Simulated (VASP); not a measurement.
WSe2, 6 atoms in the cell. The structure is hexagonal, space group P6_3/mmc (No. 194). Conventional cell: a = 3.282 Å, b = 3.282 Å, c = 13.785 Å, α = 90.00°, β = 90.00°, γ = 120.00°. Within 3.3 Å of W (site symmetry -6m2) lie 6 Se at 2.53 Å and 6 W at 3.28 Å. Within 3.4 Å of Se (site symmetry 3m) lie 3 W at 2.53 Å and 7 Se at 3.28 to 3.35 Å.  This cell differs from its parent crystal: biaxial strain in the a-b plane: -1.0 %, then relaxed in part.

| Quantity | Value |
| --- | --- |
| Program | VASP 6.6.1 |
| Task | single point |
| Functional | r2SCAN |
| Potentials or basis | VASP PAW PBE potentials, release 64 (W_sv, Se) |
| Cutoff | 520 eV |
| k mesh | 12 × 12 × 2 |
| Occupations | gaussian, width 0.02 eV |
| Spin | no spin polarisation |
| Dipole correction | no |
| Further INCAR settings | ALGO = Normal; EDIFF = 1e-06; NBANDS = 35 |

Potentials or basis: VASP PAW PBE potentials, release 64 (W_sv, Se).

The run is started by

```bash
$ cat potpaw_PBE.64/W_sv/POTCAR potpaw_PBE.64/Se/POTCAR > POTCAR
$ cp INCAR.step1 INCAR
$ mpirun -np 1 vasp_std > vasp.out
$ cp INCAR.step2 INCAR
$ mpirun -np 1 vasp_std > vasp.out
```

Hardware: 1 thread of Intel(R) Xeon(R) 6975P-C (Granite Rapids), with other jobs on the host.

Task: Estimate the wall time of this run.

Result: It took 4.5 min on 1 thread of Intel(R) Xeon(R) 6975P-C (Granite Rapids), with other jobs on the host, peak memory 0.34 GiB. Counts: k points 38.
